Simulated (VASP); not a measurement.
# EuS (Fm-3m) in VASP: a series of runs

Aim: see how the results for EuS move with the level of theory and the settings. Levels: PBE, PBEsol. Tasks: elastic constants, single point.

Program: VASP 6.6.1. These are calculated values, not measurements. Logs are shortened: lines on timing, memory, paths and dates and some standing lists are left out, and cuts for length are marked.

## Step 1: The cell of the first run

The structure is cubic, space group Fm-3m (No. 225). The conventional cell has a = 5.957 Å, b = 5.957 Å, c = 5.957 Å, α = 90.00°, β = 90.00°, γ = 90.00°. Within 3.9 Å of Eu (site symmetry m-3m) lie 6 S at 2.98 Å. S (site symmetry m-3m) has 6 Eu at 2.98 Å within 3.9 Å.

## Step 2: Elastic constants, PBE, collinear spin, ferromagnetic start

INCAR reads:

```
SYSTEM = EuS
PREC = Accurate
ENCUT = 600
EDIFF = 1E-8
ISMEAR = -1
SIGMA = 0.05
LREAL = .False.
LASPH = .True.
NELM = 200
ALGO = Normal
ISIF = 3
LWAVE = .False.
LCHARG = .False.
ISPIN = 2
MAGMOM = 7 0
LORBIT = 11
LMAXMIX = 6
GGA = PE
NBANDS = 22
IBRION = 6
NFREE = 2
POTIM = 0.015
NSW = 1
GGA_COMPAT = .False.
```

KPOINTS reads:

```
Automatic mesh
0
Gamma
  6 6 6
  0 0 0
```

POSCAR reads:

```
EuS
1.0
    0.0000000000      2.9785000000      2.9785000000
    2.9785000000      0.0000000000      2.9785000000
    2.9785000000      2.9785000000      0.0000000000
Eu S
1 1
Direct
    0.0000000000      0.0000000000      0.0000000000
    0.5000000000      0.5000000000      0.5000000000
```

Potentials or basis: VASP PAW PBE potentials, release 64 (Eu, S).

Command:

```sh
cat potpaw_PBE.64/Eu/POTCAR potpaw_PBE.64/S/POTCAR > POTCAR
mpirun -np 1 vasp_std > vasp.out
```

OUTCAR:

```text
SYSTEM = EuS
   PREC = Accurate
   ENCUT = 600
   EDIFF = 1E-8
   ISMEAR = -1
   LREAL = .False.
   LASPH = .True.
   NELM = 200
   ISIF = 3
   ISPIN = 2
   LORBIT = 11
   GGA = PE
   IBRION = 6
   NFREE = 2
   POTIM = 0.015
   NSW = 1

 ion  position               nearest neighbor table
   1  0.000  0.000  0.000-   2 2.98   2 2.98   2 2.98   2 2.98   2 2.98   2 2.98
   2  0.500  0.500  0.500-   1 2.98   1 2.98   1 2.98   1 2.98   1 2.98   1 2.98

  LATTYP: Found a face centered cubic cell.
 ALAT       =     5.9570000000

  Lattice vectors:

 A1 = (   0.0000000000,   2.9785000000,   2.9785000000)
 A2 = (   2.9785000000,   0.0000000000,   2.9785000000)
 A3 = (   2.9785000000,   2.9785000000,   0.0000000000)

Analysis of symmetry for initial positions (statically):
=====================================================================
 Subroutine PRICEL returns:
 Original cell was already a primitive cell.

 Routine SETGRP: Setting up the symmetry group for a
 face centered cubic supercell.

 Subroutine GETGRP returns: Found 48 space group operations
 (whereof 48 operations were pure point group operations)
 out of a pool of 48 trial point group operations.

The static configuration has the point symmetry O_h .

Analysis of symmetry for dynamics (positions and initial velocities):
=====================================================================
 Subroutine PRICEL returns:
 Original cell was already a primitive cell.

 Routine SETGRP: Setting up the symmetry group for a
 face centered cubic supercell.

 Subroutine GETGRP returns: Found 48 space group operations
 (whereof 48 operations were pure point group operations)
 out of a pool of 48 trial point group operations.

[... 1560 lines left out ...]

 E-fermi :   4.2996     XC(G=0):  -9.6372

 val. band max:        4.2230331486   @ k =   0.0000   0.1667   0.1667
 cond. band min:       4.3457401781   @ k =   0.0000   0.0000   0.0000
 fundamental gap:      0.1227070294
 Fermi energy:         4.2995535623

 spin component 1

 k-point     1 :       0.0000    0.0000    0.0000
  band No.  band energies     occupation
      1     -37.2231      1.00000
      2     -15.9337      1.00000
      3     -15.9336      1.00000
      4     -15.9336      1.00000
      5      -9.1813      1.00000
      6       1.5205      1.00000
[... 1224 lines left out ...]
  FREE ENERGIE OF THE ION-ELECTRON SYSTEM (eV)
  ---------------------------------------------------
  free  energy   TOTEN  =       -19.9051596090 eV

  energy  without entropy=      -19.8940428656  energy(sigma->0) =      -19.89960124

 INTERNAL STRAIN TENSORS FROM STRAINED CELLS
 ============================================

 INTERNAL STRAIN TENSOR FOR ION    1 for displacements in x,y,z  (eV/Angst):
          X           Y           Z          XY          YZ          ZX
  --------------------------------------------------------------------------------
  x     0.00000     0.00000     0.00000    -0.00000    -0.00000    -0.00000
  y     0.00000    -0.00000     0.00000     0.00000    -0.00000     0.00000
  z     0.00000    -0.00000    -0.00000    -0.00000     0.00000     0.00000

 INTERNAL STRAIN TENSORS FROM DISPLACED ATOMS
 ============================================

 INTERNAL STRAIN TENSOR FOR ION    1 for displacements in x,y,z  (eV/Angst):
          X           Y           Z          XY          YZ          ZX
  --------------------------------------------------------------------------------
  x     0.00000     0.00000     0.00000     0.00000     0.00000     0.00000
  y     0.00000     0.00000     0.00000     0.00000     0.00000     0.00000
  z     0.00000     0.00000     0.00000     0.00000     0.00000     0.00000

 INTERNAL STRAIN TENSOR FOR ION    2 for displacements in x,y,z  (eV/Angst):
          X           Y           Z          XY          YZ          ZX
  --------------------------------------------------------------------------------
  x     0.00000     0.00000     0.00000     0.00000     0.00000     0.00000
  y     0.00000     0.00000     0.00000     0.00000     0.00000     0.00000
  z     0.00000     0.00000     0.00000     0.00000     0.00000     0.00000

 Eigenvectors and eigenvalues of the dynamical matrix
 ----------------------------------------------------

   1 f  =    5.210820 THz    32.740545 2PiTHz  173.814229 cm-1    21.550208 meV
             X         Y         Z           dx          dy          dz
      0.000000  0.000000  0.000000     0.000000    0.417391    0.000000
      2.978500  2.978500  2.978500     0.000000   -0.908727    0.000000
[... 21 lines left out ...]
   6 f/i=    0.000188 THz     0.001181 2PiTHz    0.006267 cm-1     0.000777 meV
             X         Y         Z           dx          dy          dz
      0.000000  0.000000  0.000000     0.000000   -0.908727    0.000000
      2.978500  2.978500  2.978500     0.000000   -0.417391    0.000000

--------------------------------------------------------------------------------------------------------

 ELASTIC MODULI CONTR FROM IONIC RELAXATION (kBar)
 Direction    XX          YY          ZZ          XY          YZ          ZX
 --------------------------------------------------------------------------------
 XX           0.0000      0.0000      0.0000      0.0000      0.0000      0.0000
 YY           0.0000      0.0000      0.0000      0.0000      0.0000      0.0000
 ZZ           0.0000      0.0000      0.0000      0.0000      0.0000      0.0000
 XY           0.0000      0.0000      0.0000      0.0000      0.0000      0.0000
 YZ           0.0000      0.0000      0.0000      0.0000      0.0000      0.0000
 ZX           0.0000      0.0000      0.0000      0.0000      0.0000      0.0000
 --------------------------------------------------------------------------------

 TOTAL ELASTIC MODULI (kBar)
 Direction    XX          YY          ZZ          XY          YZ          ZX
 --------------------------------------------------------------------------------
 XX        1069.7936    125.7069    125.7069      0.0000      0.0000      0.0000
 YY         125.7069   1069.7936    125.7069      0.0000      0.0000     -0.0000
 ZZ         125.7069    125.7069   1069.7936      0.0000      0.0000      0.0000
 XY           0.0000      0.0000      0.0000    284.9622      0.0000      0.0000
 YZ           0.0000      0.0000      0.0000      0.0000    284.9622      0.0000
 ZX           0.0000     -0.0000      0.0000      0.0000      0.0000    284.9622
 --------------------------------------------------------------------------------

 total charge

# of ion       s       p       d       f       tot
--------------------------------------------------
    1        2.027   5.756   0.306   6.653  14.743
    2        1.316   2.430   0.000   0.000   3.746
--------------------------------------------------
tot          3.343   8.186   0.306   6.653  18.488

 magnetization (x)

# of ion       s       p       d       f       tot
--------------------------------------------------
    1       -0.015  -0.113   0.090   6.623   6.585
    2       -0.007  -0.065   0.000   0.000  -0.072
--------------------------------------------------
tot         -0.022  -0.178   0.090   6.623   6.513
```

stdout:

```text
POSCAR found type information on POSCAR EuS
 POSCAR found :  2 types and       2 ions
 scaLAPACK will be used
 LDA part: xc-table for (Slater+PW92), standard interpolation
 POSCAR, INCAR and KPOINTS ok, starting setup
 FFT: planning ... GRIDC
 FFT: planning ... GRID_SOFT
 FFT: planning ... GRID
 WAVECAR not read
 entering main loop
 Found     2 degrees of freedom:
 Adding 6 more for cell shape distortion
 Finite differences POTIM= 0.01500 DOF=   8
 bond charge predicted
 Finite differences progress:
 bond charge predicted
 Finite differences progress:
 bond charge predicted
 Finite differences progress:
 bond charge predicted
 Finite differences progress:
 bond charge predicted
 Finite differences progress:
 bond charge predicted
 Finite differences progress:
 bond charge predicted
 Finite differences progress:
 bond charge predicted
 Finite differences progress:
 bond charge predicted
 Finite differences progress:
 bond charge predicted
 Finite differences progress:
 bond charge predicted
 Finite differences progress:
 bond charge predicted
 Finite differences progress:
 bond charge predicted
 Finite differences progress:
 bond charge predicted
 Finite differences progress:
 bond charge predicted
 Finite differences progress:
 bond charge predicted
 Finite differences progress:
```

It took 30 min on 1 thread of AMD EPYC 9R45 (Zen 5), shared host; peak memory 0.43 GiB.

What came out:

```
Net moment                                              : 6.97 μB per cell
Site moments                                            : Eu +6.58; S -0.07 μB
Valence electrons inside the program's atomic spheres   : Eu 14.74; S 3.75
Elastic constants C11, C12, C44                         : 104, 10, 28 GPa
Voigt bulk modulus                                      : 41 GPa
Highest phonon frequency at Γ, LO-TO splitting left out : 174 cm⁻¹
```

Phonon frequencies in cm⁻¹ (negative: imaginary):
```tsv
q point	frequencies
(0.000, 0.000, 0.000)	0 0 0 174 174 174
```

Elastic tensor in Voigt notation (GPa, in the Cartesian axes of the cell as first typed):
```
104  10  10   0   0   0
 10 104  10   0   0   0
 10  10 104   0   0   0
  0   0   0  28   0   0
  0   0   0   0  28   0
  0   0   0   0   0  28
```

Clamped-ion elastic tensor (GPa):
```
104  10  10   0   0   0
 10 104  10   0   0   0
 10  10 104   0   0   0
  0   0   0  28   0   0
  0   0   0   0  28   0
  0   0   0   0   0  28
```

Pressure term: the cell is under a tension of 2.8 GPa (a pressure of −2.8 GPa), the mean of the first three numbers on the first "in kB" line of OUTCAR. By the convention of its IBRION = 6 tables, VASP leaves the pressure out of the nine constants of the upper-left block (C11, C12, …, C33). The slopes of stress against strain, which give the moduli and decide stability, include it. So 2.8 GPa was taken from those nine, and the others, such as C44, are unchanged. That makes C11 104 GPa in place of 107, and the Voigt bulk modulus 41 GPa in place of 44. The table in the OUTCAR excerpt is as VASP printed it.

Caveat: the cell is under stress, which shifts elastic constants; spin-orbit coupling is left out, which moves the levels of the heavy elements; a cell with one magnetic atom can't hold antiferromagnetic order, which such compounds often take; semilocal functionals describe open f shells poorly, which spoils levels, moments and volumes.

## Step 3: Single point, PBEsol, collinear spin, ferromagnetic start

POSCAR is that of step 2.

INCAR.step1 reads:

```
ALGO = Normal ; EDIFF = 1E-6
ENCUT = 520 ; GGA = PS
GGA_COMPAT = F ; ISIF = 2
ISMEAR = -1 ; ISPIN = 2
LASPH = T ; LCHARG = T
LMAXMIX = 6 ; LORBIT = 11
LREAL = F ; LWAVE = F
MAGMOM = 7 0 ; NBANDS = 22
NEDOS = 2001 ; NELM = 200
PREC = Accurate ; SIGMA = 0.05
```

KPOINTS.step1 reads:

```
k-points
0
Gamma
  8 8 8
```

INCAR.step2 reads:

```
ALGO = Normal ; EDIFF = 1E-6
ENCUT = 520 ; GGA = PS
GGA_COMPAT = F ; ICHARG = 11
ISIF = 2 ; ISMEAR = -5
ISPIN = 2 ; LASPH = T
LCHARG = F ; LMAXMIX = 6
LORBIT = 11 ; LREAL = F
LWAVE = F ; MAGMOM = 7 0
NEDOS = 2001 ; NELM = 200
PREC = Accurate ; SIGMA = 0.05
```

KPOINTS.step2 reads:

```
k-points
0
Gamma
  12 12 12
```

Potentials or basis: VASP PAW PBE potentials, release 64 (Eu, S).

Command:

```sh
cat potpaw_PBE.64/Eu/POTCAR potpaw_PBE.64/S/POTCAR > POTCAR
cp INCAR.step1 INCAR
cp KPOINTS.step1 KPOINTS
mpirun -np 1 vasp_std > vasp.out
cp INCAR.step2 INCAR
cp KPOINTS.step2 KPOINTS
mpirun -np 1 vasp_std > vasp.out
```

It took 5 min on 1 thread of Oxide Virtual Turin-like, shared host; peak memory 0.26 GiB.

Results (log left out):

```
Net moment                                            : 6.97 μB per cell
Site moments                                          : Eu +6.60; S -0.07 μB
Valence electrons inside the program's atomic spheres : Eu 14.71; S 3.71
```

Levels at points of the mesh, in eV from the Fermi level:
Spin up:
```
           k point  band 13  band 14  band 15  band 16  band 17  band 18
(0.00, 0.00, 0.00)     0.10     0.10     0.10     0.74     1.06     1.06
(0.50, 0.00, 0.00)    -0.27    -0.23    -0.22     2.90     3.23     3.65
(0.50, 0.50, 0.00)    -0.28    -0.24    -0.05    -0.05     3.09     3.18
```
Spin down:
```tsv
k point	band 4	band 5	band 6	band 7	band 8	band 9	band 10	band 11	band 12	band 13
(0.00, 0.00, 0.00)	-17.90	-13.37	-2.53	-2.53	-2.53	1.35	1.83	1.83	1.83	2.72
(0.50, 0.00, 0.00)	-17.93	-12.40	-5.10	-3.68	-3.68	2.81	4.02	4.04	4.04	4.36
(0.50, 0.50, 0.00)	-18.03	-13.02	-3.69	-2.89	-2.89	-0.18	3.88	3.96	4.19	4.29
```

Caveat: the PAW data sets were made with another functional, which shifts forces and pressure a little; spin-orbit coupling is left out, which moves the levels of the heavy elements; a cell with one magnetic atom can't hold antiferromagnetic order, which such compounds often take; semilocal functionals describe open f shells poorly, which spoils levels, moments and volumes. The state reached can hang on the start; a lower one may exist.
